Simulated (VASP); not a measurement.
# HgTe (F-43m) in VASP: further runs

HgTe is run at these levels: PBE; tasks: single point.

Program: VASP 6.6.1. These are calculated values, not measurements. Logs are shortened: lines on timing, memory, paths and dates and some standing lists are left out, and cuts for length are marked.

### Step 1. The cell of the first run

Symmetry: F-43m, No. 216, cubic system. The conventional cell has a = 6.445 Å, b = 6.445 Å, c = 6.445 Å, α = 90.00°, β = 90.00°, γ = 90.00°. Within 3.7 Å of Hg (site symmetry -43m) lie 4 Te at 2.79 Å. Te (site symmetry -43m) has 4 Hg at 2.79 Å within 3.7 Å.

### Step 2. Single point, PBE (33.46 Å³/atom)

Input file INCAR:

```
ALGO = Normal
EDIFF = 1E-6
ENCUT = 500
GGA = PE
GGA_COMPAT = F
ISIF = 2
ISMEAR = 0
LASPH = T
LCHARG = T
LELF = T
LREAL = F
LVHAR = T
LWAVE = F
NBANDS = 16
NELM = 120
PREC = Accurate
SIGMA = 0.1
```

Input file KPOINTS:

```
k-points
0
Gamma
  12 12 12
```

Input file POSCAR:

```
HgTe
1.0
    0.0000000000      3.2222878460      3.2222878460
    3.2222878460      0.0000000000      3.2222878460
    3.2222878460      3.2222878460      0.0000000000
Hg Te
1 1
Direct
    0.0000000000      0.0000000000      0.0000000000
    0.2500000000      0.2500000000      0.2500000000
```

Potentials or basis: VASP PAW PBE potentials, release 64 (Hg, Te).

Launch:

```bash
$ cat potpaw_PBE.64/Hg/POTCAR potpaw_PBE.64/Te/POTCAR > POTCAR
$ mpirun -np 1 vasp_std > vasp.out
```

OUTCAR:

```text
EDIFF = 1E-6
   ENCUT = 500
   GGA = PE
   ISIF = 2
   ISMEAR = 0
   LASPH = T
   LREAL = F
   NELM = 120
   PREC = Accurate

 ion  position               nearest neighbor table
   1  0.000  0.000  0.000-   2 2.79   2 2.79   2 2.79   2 2.79
   2  0.250  0.250  0.250-   1 2.79   1 2.79   1 2.79   1 2.79

  LATTYP: Found a face centered cubic cell.
 ALAT       =     6.4445756920

  Lattice vectors:

 A1 = (   0.0000000000,   3.2222878460,   3.2222878460)
 A2 = (   3.2222878460,   0.0000000000,   3.2222878460)
 A3 = (   3.2222878460,   3.2222878460,   0.0000000000)

Analysis of symmetry for initial positions (statically):
=====================================================================
 Subroutine PRICEL returns:
 Original cell was already a primitive cell.

 Routine SETGRP: Setting up the symmetry group for a
 face centered cubic supercell.

 Subroutine GETGRP returns: Found 24 space group operations
 (whereof 24 operations were pure point group operations)
 out of a pool of 48 trial point group operations.

The static configuration has the point symmetry T_d .

Analysis of symmetry for dynamics (positions and initial velocities):
=====================================================================
 Subroutine PRICEL returns:
 Original cell was already a primitive cell.

 Routine SETGRP: Setting up the symmetry group for a
 face centered cubic supercell.

 Subroutine GETGRP returns: Found 24 space group operations
 (whereof 24 operations were pure point group operations)
 out of a pool of 48 trial point group operations.

The dynamic configuration has the point symmetry T_d .

 Subroutine INISYM returns: Found 24 space group operations
 (whereof 24 operations are pure point group operations),
 and found     1 'primitive' translations

----------------------------------------------------------------------------------------

                                     Primitive cell

  volume of cell :      66.9149

  direct lattice vectors                    reciprocal lattice vectors
     0.000000000  3.222287846  3.222287846    -0.155169254  0.155169254  0.155169254
     3.222287846  0.000000000  3.222287846     0.155169254 -0.155169254  0.155169254
     3.222287846  3.222287846  0.000000000     0.155169254  0.155169254 -0.155169254

  length of vectors
     4.557003174  4.557003174  4.557003174     0.268761031  0.268761031  0.268761031

[... 73 lines left out ...]
   ICHARG =      2    charge: 1-file 2-atom 10-const
   ISPIN  =      1    spin polarized calculation?
   LNONCOLLINEAR =      F non collinear calculations
   LSORBIT =      F    spin-orbit coupling
   LASPH  =      T    aspherical Exc in radial PAW
   ENCUT  =  500.0 eV  36.75 Ry    6.06 a.u.   8.31  8.31  8.31*2*pi/ulx,y,z
   NELM   =    120;   NELMIN=  2; NELMDL= -5     # of ELM steps
   EDIFF  = 0.1E-05   stopping-criterion for ELM
   LREAL  =      F    real-space projection
   EDIFFG = 0.1E-04   stopping-criterion for IOM
   NSW    =      0    number of steps for IOM
   IBRION =     -1    ionic relax: 0-MD 1-quasi-New 2-CG
   NFREE  =      0    steps in history (QN), initial steepest desc. (CG)
   ISIF   =      2    stress and relaxation
   ISYM   =      2    0-nonsym 1-usesym 2-fastsym
   POTIM  = 0.5000    time-step for ionic-motion
   TEBEG  =    0.0;   TEEND  =   0.0 temperature during run
   PSTRESS=    0.0 pullay stress
   NELECT =      18.0000    total number of electrons
   NUPDOWN=      -1.0000    fix difference up-down
   EMIN   =  10.00;   EMAX   =-10.00  energy-range for DOS
   EFERMI =   0.00;   METHOD = LEGACY
   ISMEAR =     0;   SIGMA  =   0.10  broadening in eV -4-tet -1-fermi 0-gaus
   EFERMI_NEDOS =   21; number of points for ismear=-14 and -15
   IALGO  =     38    algorithm
   IMIX   =      4    mixing-type and parameters
     AMIX     =   0.40;   BMIX     =  1.00
     AMIX_MAG =   1.60;   BMIX_MAG =  1.00
  volume/ion in A,a.u.               =      33.46       225.78
  Fermi-wavevector in a.u.,A,eV,Ry     =   1.056796  1.997056 15.195241  1.116819
  Thomas-Fermi vector in A             =   2.192045
   LORBIT       =      0    0 simple, 1 ext, 2 COOP (PROOUT), +10 PAW based schemes
   GGA     = PE    functional components
   LHFCALC =     F    Hartree Fock is set to
   AEXX    =    0.0000 exact exchange contribution
   IVDW    =     0    specifies the selected vdW correction
   LEPSILON=     F    determine dielectric tensor
   LRPA    =     F    only Hartree local field effects (RPA)
 non-spin polarized calculation
 Gauss-broadening in eV      SIGMA  =   0.10
  energy-cutoff  :      500.00
  volume of cell :       66.91
 maximum number of plane-waves:      1731
 NGX is ok and might be reduce to    36

 number of electron      18.0000000 magnetization

 Free energy of the ion-electron system (eV)
  ---------------------------------------------------
  ext. energy  EPLUGINS =         0.00000000
  ---------------------------------------------------
  free energy    TOTEN  =        -3.57054631 eV

  energy without entropy =       -3.57039352  energy(sigma->0) =       -3.57046991

 E-fermi :   3.2546     XC(G=0):  -8.7852

 val. band max:        3.1935959232   @ k =   0.0000   0.0000   0.0000
 cond. band min:       3.6459975317   @ k =   0.0833   0.0000   0.0000
 fundamental gap:      0.4524016085
 Fermi energy:         3.2546402473

 k-point     1 :       0.0000    0.0000    0.0000
  band No.  band energies     occupation
      1      -8.8594      2.00000
      2      -4.2136      2.00000
      3      -4.2136      2.00000
      4      -4.2136      2.00000
      5      -3.6725      2.00000
      6      -3.6725      2.00000
[... 433 lines left out ...]
      3      -4.0404      2.00000
      4      -3.6905      2.00000
      5      -3.6614      2.00000
      6      -3.3444      2.00000
[... 8 lines left out ...]
     15      12.5481      0.00000
     16      12.7965      0.00000

 [... further k-points ...]
[... 5 lines left out ...]
  --------------------------------------------------------------------------------------
  -------------------------------------------------------------------------------------
  Total        1.7547993      1.7547993      1.7547993     -0.0000000      0.0000000      0.0000000
  in kB       42.0160321     42.0160321     42.0160321     -0.0000000      0.0000000      0.0000000
  external PRESSURE =      42.0160321 kB  Pullay stress =       0.0000000 kB

 VOLUME and BASIS-vectors are now :
 -----------------------------------------------------------------------------
  energy-cutoff  :      500.00
  volume of cell :       66.91
      direct lattice vectors                 reciprocal lattice vectors
     0.000000000  3.222287846  3.222287846    -0.155169254  0.155169254  0.155169254
     3.222287846  0.000000000  3.222287846     0.155169254 -0.155169254  0.155169254
     3.222287846  3.222287846  0.000000000     0.155169254  0.155169254 -0.155169254

 POSITION                                       TOTAL-FORCE (eV/Angst)
 -----------------------------------------------------------------------------------
      0.00000      0.00000      0.00000         0.000000      0.000000      0.000000
      1.61114      1.61114      1.61114        -0.000000     -0.000000     -0.000000
 -----------------------------------------------------------------------------------
    total drift:                               -0.000000     -0.000000     -0.000000

  FREE ENERGIE OF THE ION-ELECTRON SYSTEM (eV)
  ---------------------------------------------------
  free  energy   TOTEN  =        -3.5705463135 eV

  energy  without entropy=       -3.5703935155  energy(sigma->0) =       -3.57046991
```

It took 69 s on 1 thread of Intel Xeon 8481C, shared host; peak memory 0.25 GiB.

Results:

```yaml
Free_energy: -3.5705 eV
Pressure: 4.2 GPa
Band_gap_on_the_k_mesh: zero (filled and empty bands touch)
```

Levels at points of the mesh, in eV from the Fermi level:
```
           k point  band 7  band 8  band 9  band 10  band 11  band 12
(0.00, 0.00, 0.00)   -0.76   -0.06   -0.06    -0.06     4.15     4.15
(0.50, 0.00, 0.00)   -5.61   -1.07   -1.07     0.65     4.96     4.96
(0.50, 0.50, 0.00)   -5.55   -2.37   -2.37     1.83     2.40     8.19
```

Caveat: the cell stands under pressure; semilocal functionals underestimate gaps, and a narrow one can read as zero; spin-orbit coupling is left out, which moves the levels of the heavy elements.

### Step 3. Single point, PBE (38.97 Å³/atom)

This run uses another cell than the first one, of 38.97 Å³/atom.

Input file INCAR:

```
SYSTEM = HgTe
PREC     = Accurate       ! precision mode
ENCUT    = 500            ! plane-wave cutoff, eV
EDIFF    = 1E-6           ! SCF threshold, eV
ISMEAR   = 0              ! smearing method
SIGMA    = 0.1            ! smearing width, eV
LREAL    = .FALSE.        ! projectors in reciprocal space
LASPH    = .TRUE.         ! aspherical terms in the spheres
NELM     = 120            ! most SCF steps
ALGO     = Normal         ! electronic algorithm
ISIF     = 2              ! what is computed and relaxed
LWAVE    = .FALSE.        ! write WAVECAR
LCHARG   = .FALSE.        ! write CHGCAR
GGA      = PE             ! functional
NBANDS   = 16             ! bands
GGA_COMPAT= .FALSE.
```

Input file KPOINTS:

```
regular mesh
0
G
  12 12 12
  0 0 0
```

Input file POSCAR:

```
HgTe
1.0
    0.0000000000      3.3904121120      3.3904121120
    3.3904121120      0.0000000000      3.3904121120
    3.3904121120      3.3904121120      0.0000000000
Hg Te
1 1
Direct
    0.0000000000      0.0000000000      0.0000000000
    0.2500000000      0.2500000000      0.2500000000
```

Potentials or basis: VASP PAW PBE potentials, release 64 (Hg, Te).

Launch:

```bash
$ cat potpaw_PBE.64/Hg/POTCAR potpaw_PBE.64/Te/POTCAR > POTCAR
$ mpirun -np 1 vasp_std > vasp.out
```

It took 1.9 min on 1 thread of Intel Xeon (Emerald Rapids), shared host; peak memory 0.26 GiB.

Results (log left out):

| Property | Result |
| --- | --- |
| Free energy | -3.6288 eV |
| Pressure | -1.7 GPa |
| Band gap on the k mesh | zero (filled and empty bands touch) |

Levels at points of the mesh, in eV from the Fermi level:
| k point | band 5 | band 6 | band 7 | band 8 | band 9 | band 10 | band 11 | band 12 | band 13 | band 14 |
| --- | --- | --- | --- | --- | --- | --- | --- | --- | --- | --- |
| (0.00, 0.00, 0.00) | -6.33 | -6.33 | -1.12 | -0.08 | -0.08 | -0.08 | 4.38 | 4.38 | 4.38 | 6.43 |
| (0.50, 0.00, 0.00) | -6.31 | -6.11 | -4.70 | -0.81 | -0.81 | 0.62 | 5.07 | 5.07 | 6.60 | 7.65 |
| (0.50, 0.50, 0.00) | -6.28 | -6.02 | -4.77 | -1.79 | -1.79 | 1.81 | 2.77 | 7.67 | 8.19 | 8.19 |

Caveat: semilocal functionals underestimate gaps, and a narrow one can read as zero; spin-orbit coupling is left out, which moves the levels of the heavy elements.

### Step 4. Single point, PBE (34.56 Å³/atom)

This run uses another cell than the first one, of 34.56 Å³/atom.

Input file INCAR:

```
SYSTEM = HgTe
  ALGO = Normal
  EDIFF = 1E-6
  ENCUT = 500
  GGA = PE
  GGA_COMPAT = .FALSE.
  ISIF = 2
  ISMEAR = 0
  LASPH = .TRUE.
  LCHARG = .TRUE.
  LELF = .TRUE.
  LREAL = .FALSE.
  LVHAR = .TRUE.
  LWAVE = .FALSE.
  NBANDS = 16
  NELM = 120
  PREC = Accurate
  SIGMA = 0.1
```

Input file KPOINTS:

```
k-points
0
G
  12 12 12
  0 0 0
```

Input file POSCAR:

```
HgTe
1.0
    0.0000000000      3.2573154581      3.2573154581
    3.2573154581      0.0000000000      3.2573154581
    3.2573154581      3.2573154581      0.0000000000
Hg Te
1 1
Direct
    0.0000000000      0.0000000000      0.0000000000
    0.2500000000      0.2500000000      0.2500000000
```

Launch:

```bash
$ cat potpaw_PBE.64/Hg/POTCAR potpaw_PBE.64/Te/POTCAR > POTCAR
$ mpirun -np 1 vasp_std > vasp.out
```

It took 83 s on 1 thread of Intel Xeon 8481C, shared host; peak memory 0.25 GiB.

Results (log left out):

* Free energy: -3.6172 eV
* Pressure: 2.6 GPa
* Band gap on the k mesh: zero (filled and empty bands touch)

Levels at points of the mesh, in eV from the Fermi level:
```tsv
k point	band 6	band 7	band 8	band 9	band 10	band 11	band 12	band 13
(0.00, 0.00, 0.00)	-6.78	-0.85	-0.06	-0.06	-0.06	4.21	4.21	4.21
(0.50, 0.00, 0.00)	-6.49	-5.40	-1.01	-1.01	0.64	4.99	4.99	6.80
(0.50, 0.50, 0.00)	-6.35	-5.37	-2.24	-2.24	1.84	2.49	8.07	8.70
```

Caveat: semilocal functionals underestimate gaps, and a narrow one can read as zero; spin-orbit coupling is left out, which moves the levels of the heavy elements.

### Step 5. Single point, PBE (40.08 Å³/atom)

This run uses another cell than the first one, of 40.08 Å³/atom.

Input file INCAR:

```
SYSTEM = HgTe
ALGO = Normal
EDIFF = 1E-6
ENCUT = 500
GGA = PE
GGA_COMPAT = .FALSE.
ISIF = 2
ISMEAR = 0
LASPH = .TRUE.
LCHARG = .FALSE.
LREAL = .FALSE.
LWAVE = .FALSE.
NBANDS = 16
NELM = 120
PREC = Accurate
SIGMA = 0.1
```

KPOINTS is that of step 4.

Input file POSCAR:

```
HgTe
1.0
    0.0000000000      3.4221000432      3.4221000432
    3.4221000432      0.0000000000      3.4221000432
    3.4221000432      3.4221000432      0.0000000000
Hg Te
1 1
Direct
    0.0000000000      0.0000000000      0.0000000000
    0.2500000000      0.2500000000      0.2500000000
```

Launch:

```bash
$ cat potpaw_PBE.64/Hg/POTCAR potpaw_PBE.64/Te/POTCAR > POTCAR
$ mpirun -np 1 vasp_std > vasp.out
```

It took 54 s on 1 thread of Intel Xeon 8481C, shared host; peak memory 0.26 GiB.

It converged, with:

```yaml
Free_energy: -3.6016 eV
Pressure: -2.3 GPa
Band_gap_on_the_k_mesh: zero (filled and empty bands touch)
```

Levels at points of the mesh, in eV from the Fermi level:
| k point | band 7 | band 8 | band 9 | band 10 | band 11 | band 12 |
| --- | --- | --- | --- | --- | --- | --- |
| (0.00, 0.00, 0.00) | -1.18 | -0.08 | -0.08 | -0.08 | 4.41 | 4.41 |
| (0.50, 0.00, 0.00) | -4.55 | -0.77 | -0.77 | 0.61 | 5.08 | 5.08 |
| (0.50, 0.50, 0.00) | -4.64 | -1.70 | -1.70 | 1.79 | 2.82 | 7.58 |

Caveat: semilocal functionals underestimate gaps, and a narrow one can read as zero; spin-orbit coupling is left out, which moves the levels of the heavy elements.

### Step 6. The runs side by side

```csv
cell,gap on the mesh (eV),pressure (GPa)
"a = 4.557 Å, angles 60.0°, 2 atoms",none,4.2
"a = 4.795 Å, angles 60.0°, 2 atoms",none,-1.7
"a = 4.607 Å, angles 60.0°, 2 atoms",none,2.6
"a = 4.840 Å, angles 60.0°, 2 atoms",none,-2.3
```

Alike in all rows: task single point; level PBE; potentials or basis VASP PAW PBE potentials, release 64 (Hg, Te); no spin polarisation; k mesh 12 × 12 × 12; cutoff (eV) 500; smearing gaussian 0.1 eV.

Caveats: semilocal functionals underestimate gaps, and a narrow one can read as zero; spin-orbit coupling is left out, which moves the levels of the heavy elements; the cell stands under pressure (at least some runs).

Absolute energies hang on the potentials; compare differences alone.

The gap in the log of VASP goes by the Fermi energy; the results here count the filled bands.